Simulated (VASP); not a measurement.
# GaCo (Pm-3m) in VASP: further runs

GaCo is run at these levels: PBE; tasks: single point.

Program: VASP 6.6.1. These are calculated values, not measurements. Logs are shortened: lines on timing, memory, paths and dates and some standing lists are left out, and cuts for length are marked.

## Step 1: The cell of the first run

It takes space group Pm-3m (No. 221, cubic). The conventional cell has a = 2.883 Å, b = 2.883 Å, c = 2.883 Å, α = 90.00°, β = 90.00°, γ = 90.00°. Within 3.3 Å of Ga (site symmetry m-3m) lie 8 Co at 2.50 Å and 6 Ga at 2.88 Å. Within 3.3 Å of Co (site symmetry m-3m) lie 8 Ga at 2.50 Å and 6 Co at 2.88 Å.

## Step 2: Single point, PBE

INCAR

```
SYSTEM = GaCo
  ALGO = Normal
  EDIFF = 1E-6
  ENCUT = 520
  GGA = PE
  ISIF = 2
  ISMEAR = -1
  LASPH = .True.
  LCHARG = .False.
  LREAL = .False.
  LWAVE = .False.
  NBANDS = 30
  NELM = 100
  PREC = Accurate
  SIGMA = 0.05
```

KPOINTS

```
k-points
0
Gamma
  6 9 6
  0 0 0
```

POSCAR

```
GaCo
1.0
   -2.8831000000      0.0000000000     -2.8831000000
    0.0000000000     -2.8831000000      0.0000000000
   -2.8831000000      0.0000000000      2.8831000000
Ga Co
2 2
Direct
    0.0000000000      0.5000000000      0.5000000000
    0.5000000000      0.5000000000      0.0000000000
    0.0000000000      0.0000000000      0.0000000000
    0.5000000000      0.0000000000      0.5000000000
```

Potentials or basis: VASP PAW PBE potentials, release 64 (Ga_d, Co).

On the command line:

```
> cat potpaw_PBE.64/Ga_d/POTCAR potpaw_PBE.64/Co/POTCAR > POTCAR
> mpirun -np 1 vasp_std > vasp.out
```

OUTCAR:

```text
SYSTEM = GaCo
   EDIFF = 1E-6
   ENCUT = 520
   GGA = PE
   ISIF = 2
   ISMEAR = -1
   LASPH = .True.
   LREAL = .False.
   NELM = 100
   PREC = Accurate

 ion  position               nearest neighbor table
   1  0.000  0.500  0.500-   3 2.50   4 2.50   3 2.50   3 2.50   4 2.50   3 2.50   4 2.50   4 2.50
                             2 2.88   2 2.88   2 2.88   2 2.88
   2  0.500  0.500  0.000-   3 2.50   4 2.50   4 2.50   3 2.50   4 2.50   4 2.50   3 2.50   3 2.50
                             1 2.88   1 2.88   1 2.88   1 2.88
   3  0.000  0.000  0.000-   1 2.50   2 2.50   1 2.50   1 2.50   2 2.50   1 2.50   2 2.50   2 2.50
                             4 2.88   4 2.88   4 2.88   4 2.88
   4  0.500  0.000  0.500-   1 2.50   2 2.50   2 2.50   1 2.50   2 2.50   2 2.50   1 2.50   1 2.50
                             3 2.88   3 2.88   3 2.88   3 2.88

  LATTYP: Found a simple tetragonal cell.
 ALAT       =     4.0773191217
 C/A-ratio  =     0.7071067812

  Lattice vectors:

 A1 = (   2.8831000000,   0.0000000000,   2.8831000000)
 A2 = (  -2.8831000000,   0.0000000000,   2.8831000000)
 A3 = (   0.0000000000,  -2.8831000000,   0.0000000000)

Analysis of symmetry for initial positions (statically):
=====================================================================
 Subroutine PRICEL returns following result:

  LATTYP: Found a simple cubic cell.
 ALAT       =     2.8831000000

  Lattice vectors:

 A1 = (   0.0000000000,   0.0000000000,  -2.8831000000)
 A2 = (   0.0000000000,  -2.8831000000,   0.0000000000)
 A3 = (  -2.8831000000,   0.0000000000,   0.0000000000)

   2 primitive cells build up your supercell.

 Routine SETGRP: Setting up the symmetry group for a
 simple tetragonal supercell.

 Subroutine GETGRP returns: Found 16 space group operations
 (whereof 16 operations were pure point group operations)
 out of a pool of 16 trial point group operations.

The static configuration has the point symmetry D_4h.

Analysis of symmetry for dynamics (positions and initial velocities):
=====================================================================
 Subroutine PRICEL returns following result:

  LATTYP: Found a simple cubic cell.
 ALAT       =     2.8831000000

  Lattice vectors:

 A1 = (   0.0000000000,   0.0000000000,  -2.8831000000)
 A2 = (   0.0000000000,  -2.8831000000,   0.0000000000)
 A3 = (  -2.8831000000,   0.0000000000,   0.0000000000)

   2 primitive cells build up your supercell.

 Routine SETGRP: Setting up the symmetry group for a
 simple tetragonal supercell.

 Subroutine GETGRP returns: Found 16 space group operations
 (whereof 16 operations were pure point group operations)
 out of a pool of 16 trial point group operations.

The dynamic configuration has the point symmetry D_4h.

 Subroutine INISYM returns: Found 16 space group operations
 (whereof 16 operations are pure point group operations),
 and found     2 'primitive' translations

----------------------------------------------------------------------------------------

                                     Primitive cell

  volume of cell :      23.9651

  direct lattice vectors                    reciprocal lattice vectors
     0.000000000  0.000000000 -2.883100000     0.000000000  0.000000000 -0.346848878
     0.000000000 -2.883100000  0.000000000     0.000000000 -0.346848878  0.000000000
    -2.883100000  0.000000000  0.000000000    -0.346848878  0.000000000  0.000000000

  length of vectors
     2.883100000  2.883100000  2.883100000     0.346848878  0.346848878  0.346848878

  position of ions in fractional coordinates (direct lattice)
     0.500000000  0.500000000  0.500000000
     0.000000000  0.000000000  0.000000000

  ion indices of the primitive-cell ions
   primitive index   ion index
                 1           1
                 2           3

----------------------------------------------------------------------------------------

 KPOINTS: k-points

Automatic generation of k-mesh.
 Grid dimensions read from file:
 generate k-points for:    6    9    6

 Generating k-lattice:

  Cartesian coordinates                     Fractional coordinates (reciprocal lattice)
    -0.028904073  0.000000000 -0.028904073     0.166666667  0.000000000  0.000000000
     0.000000000 -0.038538764  0.000000000     0.000000000  0.111111111  0.000000000
    -0.028904073  0.000000000  0.028904073     0.000000000  0.000000000  0.166666667

  Length of vectors
     0.040876532  0.038538764  0.040876532

  Shift w.r.t. Gamma in fractional coordinates (k-lattice)
     0.000000000  0.000000000  0.000000000

 Subroutine IBZKPT returns following result:
 ===========================================

 Found     50 irreducible k-points:

 Following reciprocal coordinates:
            Coordinates               Weight
  0.000000  0.000000  0.000000      1.000000
  0.166667  0.000000  0.000000      4.000000
  0.333333  0.000000  0.000000      4.000000
  0.500000  0.000000  0.000000      2.000000
  0.000000  0.111111  0.000000      2.000000
  0.166667  0.111111  0.000000      8.000000
[... 16 lines left out ...]
  0.500000  0.000000  0.166667      4.000000
  0.166667  0.111111  0.166667      8.000000
 [... further k-points ...]
   k-points           NKPTS =     50   k-points in BZ     NKDIM =     50   number of bands    NBANDS=     30
   number of dos      NEDOS =    301   number of ions     NIONS =      4
   total plane-waves  NPLWV =  21600
   dimension x,y,z NGX =    30 NGY =   24 NGZ =   30
   dimension x,y,z NGXF=    60 NGYF=   48 NGZF=   60
   ions per type =               2   2
   NGX,Y,Z   is equivalent  to a cutoff of  12.23, 13.84, 12.23 a.u.
   NGXF,Y,Z  is equivalent  to a cutoff of  24.46, 27.68, 24.46 a.u.
 SYSTEM =  GaCo
   PREC   = accura    normal or accurate (medium, high low for compatibility)
   ISTART =      0    job   : 0-new  1-cont  2-samecut
   ICHARG =      2    charge: 1-file 2-atom 10-const
   ISPIN  =      1    spin polarized calculation?
   LNONCOLLINEAR =      F non collinear calculations
   LSORBIT =      F    spin-orbit coupling
   LASPH  =      T    aspherical Exc in radial PAW
   ENCUT  =  520.0 eV  38.22 Ry    6.18 a.u.   7.58  5.36  7.58*2*pi/ulx,y,z
   NELM   =    100;   NELMIN=  2; NELMDL= -5     # of ELM steps
   EDIFF  = 0.1E-05   stopping-criterion for ELM
   LREAL  =      F    real-space projection
   EDIFFG = 0.1E-04   stopping-criterion for IOM
   NSW    =      0    number of steps for IOM
   IBRION =     -1    ionic relax: 0-MD 1-quasi-New 2-CG
   NFREE  =      0    steps in history (QN), initial steepest desc. (CG)
   ISIF   =      2    stress and relaxation
   ISYM   =      2    0-nonsym 1-usesym 2-fastsym
   POTIM  = 0.5000    time-step for ionic-motion
   TEBEG  =    0.0;   TEEND  =   0.0 temperature during run
   PSTRESS=    0.0 pullay stress
   NELECT =      44.0000    total number of electrons
   NUPDOWN=      -1.0000    fix difference up-down
   EMIN   =  10.00;   EMAX   =-10.00  energy-range for DOS
   EFERMI =   0.00;   METHOD = LEGACY
   ISMEAR =    -1;   SIGMA  =   0.05  broadening in eV -4-tet -1-fermi 0-gaus
   EFERMI_NEDOS =   21; number of points for ismear=-14 and -15
   IALGO  =     38    algorithm
   IMIX   =      4    mixing-type and parameters
     AMIX     =   0.40;   BMIX     =  1.00
     AMIX_MAG =   1.60;   BMIX_MAG =  1.00
  volume/ion in A,a.u.               =      11.98        80.86
  Fermi-wavevector in a.u.,A,eV,Ry     =   1.591070  3.006687 34.443210  2.531504
  Thomas-Fermi vector in A             =   2.689667
   LORBIT       =      0    0 simple, 1 ext, 2 COOP (PROOUT), +10 PAW based schemes
   GGA     = PE    functional components
   LHFCALC =     F    Hartree Fock is set to
   AEXX    =    0.0000 exact exchange contribution
   IVDW    =     0    specifies the selected vdW correction
   LEPSILON=     F    determine dielectric tensor
   LRPA    =     F    only Hartree local field effects (RPA)
 non-spin polarized calculation
  energy-cutoff  :      520.00
  volume of cell :       47.93
 maximum number of plane-waves:      1320
   NGX = 15   NGY = 11   NGZ = 15

 number of electron      44.0000053 magnetization

 Free energy of the ion-electron system (eV)
  ---------------------------------------------------
  ext. energy  EPLUGINS =         0.00000000
  ---------------------------------------------------
  free energy    TOTEN  =       -20.96461553 eV

  energy without entropy =      -20.94230637  energy(sigma->0) =      -20.95346095

 E-fermi :   9.7060     XC(G=0): -13.1592

 val. band max:        9.6774071067   @ k =   0.1667   0.0000   0.1667
 cond. band min:       9.7115547210   @ k =   0.3333   0.4444   0.0000
 fundamental gap:      0.0341476143
 Fermi energy:         9.7060398636

 k-point     1 :       0.0000    0.0000    0.0000
  band No.  band energies     occupation
      1      -5.4489      2.00000
      2      -5.4484      2.00000
      3      -5.4345      2.00000
      4      -5.3038      2.00000
      5      -5.2186      2.00000
      6      -5.2186      2.00000
[... 22 lines left out ...]
     29      20.7293      0.00000
     30      20.7299      0.00000

 k-point     2 :       0.1667    0.0000    0.0000
  band No.  band energies     occupation
      1      -5.4343      2.00000
      2      -5.4196      2.00000
      3      -5.4064      2.00000
      4      -5.3094      2.00000
      5      -5.2109      2.00000
      6      -5.2071      2.00000
[... 22 lines left out ...]
     29      20.9710      0.00000
     30      21.0168      0.00000

 k-point     3 :       0.3333    0.0000    0.0000
  band No.  band energies     occupation
      1      -5.3995      2.00000
      2      -5.3369      2.00000
      3      -5.3368      2.00000
      4      -5.3241      2.00000
      5      -5.1901      2.00000
      6      -5.1785      2.00000
[... 682 lines left out ...]
     29      20.7600      0.00000
     30      20.7600      0.00000

 k-point    24 :       0.1667    0.1111    0.1667
  band No.  band energies     occupation
      1      -5.4147      2.00000
      2      -5.3749      2.00000
      3      -5.3645      2.00000
      4      -5.2752      2.00000
      5      -5.2342      2.00000
      6      -5.2028      2.00000
[... 22 lines left out ...]
     29      18.9164      0.00000
     30      21.2271      0.00000

 [... further k-points ...]

------------------------ aborting loop because EDIFF is reached ----------------------------------------

  FORCE on cell =-STRESS in cart. coord.  units (eV):
  Direction    XX          YY          ZZ          XY          YZ          ZX
  --------------------------------------------------------------------------------------
  -------------------------------------------------------------------------------------
  Total       -0.0311998      0.0094588     -0.0311998     -0.0000000     -0.0000000      0.0000000
  in kB       -1.0429256      0.3161836     -1.0429256     -0.0000000     -0.0000000      0.0000000
  external PRESSURE =      -0.5898892 kB  Pullay stress =       0.0000000 kB

 VOLUME and BASIS-vectors are now :
 -----------------------------------------------------------------------------
  energy-cutoff  :      520.00
  volume of cell :       47.93
      direct lattice vectors                 reciprocal lattice vectors
    -2.883100000  0.000000000 -2.883100000    -0.173424439  0.000000000 -0.173424439
     0.000000000 -2.883100000  0.000000000     0.000000000 -0.346848878  0.000000000
    -2.883100000  0.000000000  2.883100000    -0.173424439  0.000000000  0.173424439

 POSITION                                       TOTAL-FORCE (eV/Angst)
 -----------------------------------------------------------------------------------
     -1.44155     -1.44155      1.44155        -0.000000      0.000000     -0.000000
     -1.44155     -1.44155     -1.44155        -0.000000     -0.000000      0.000000
      0.00000      0.00000      0.00000         0.000000     -0.000000     -0.000000
     -2.88310      0.00000      0.00000        -0.000000     -0.000000      0.000000
 -----------------------------------------------------------------------------------
    total drift:                                0.000000     -0.000000     -0.000000

  FREE ENERGIE OF THE ION-ELECTRON SYSTEM (eV)
  ---------------------------------------------------
  free  energy   TOTEN  =       -20.9646155349 eV

  energy  without entropy=      -20.9423063734  energy(sigma->0) =      -20.95346095
```

Run time: 88 s. Hardware: 1 thread of Intel Xeon 8259CL, shared host; peak memory 0.2 GiB.

What came out:

| Property | Result |
| --- | --- |
| Free energy | -20.9646 eV |
| Pressure | -0.1 GPa |
| Band gap on the k mesh | zero (bands 22 and 23 overlap by 0.72 eV) |

Caveat: the run has no spin polarisation. Spin polarisation is off, so any magnetic state and its effect on volume and gap are missing.

(Continued in part 2 of 2.)
